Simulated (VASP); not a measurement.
A run of VASP 6.6.1 is set up as follows.

Contents of INCAR:

```
SYSTEM = MgI2
PREC = Accurate
ENCUT = 600
EDIFF = 1E-6
ISMEAR = 1
SIGMA = 0.2
LREAL = .False.
LASPH = .True.
NELM = 120
ALGO = Normal
ISIF = 2
LWAVE = .False.
LCHARG = .False.
GGA = PE
NBANDS = 15
GGA_COMPAT = .False.
```

File KPOINTS:

```
regular mesh
0
Gamma
  6 6 4
  0 0 0
```

File POSCAR:

```
MgI2
1.0
    4.1566377955      0.0000000000      0.0000000000
   -2.0783188977      3.5997539252      0.0000000000
    0.0000000000      0.0000000000      6.8756120274
Mg I
1 2
Direct
    0.0000000000      0.0000000000      0.0000000000
    0.3333333333      0.6666666667      0.2425739793
    0.6666666667      0.3333333333      0.7574260207
```

Potentials or basis: VASP PAW PBE potentials, release 64 (Mg, I).

The run is started by

```console
$ cat potpaw_PBE.64/Mg/POTCAR potpaw_PBE.64/I/POTCAR > POTCAR
$ mpirun -np 1 vasp_std > vasp.out
```

Q: Estimate the band gap on the k mesh.

A: 3.51 eV (least direct gap 3.68 eV).

Q: Predict the pressure.

A: 1.1 GPa.

Stress tensor (GPa, compression positive):
```
1.03 0.00 0.00
0.00 1.03 0.00
0.00 0.00 1.14
```

Caveat: spin-orbit coupling is left out, which moves the levels of the heavy elements; this functional lacks dispersion, which binds layers or chains, so the pressure and a relaxed spacing across them are unreliable. A hybrid or GW would open this gap; PBE tends to underestimate it.

The PBE single point behind this (3 atoms in its input) took 60 s on one MPI rank of Intel Xeon (Emerald Rapids). The host was shared with other jobs.
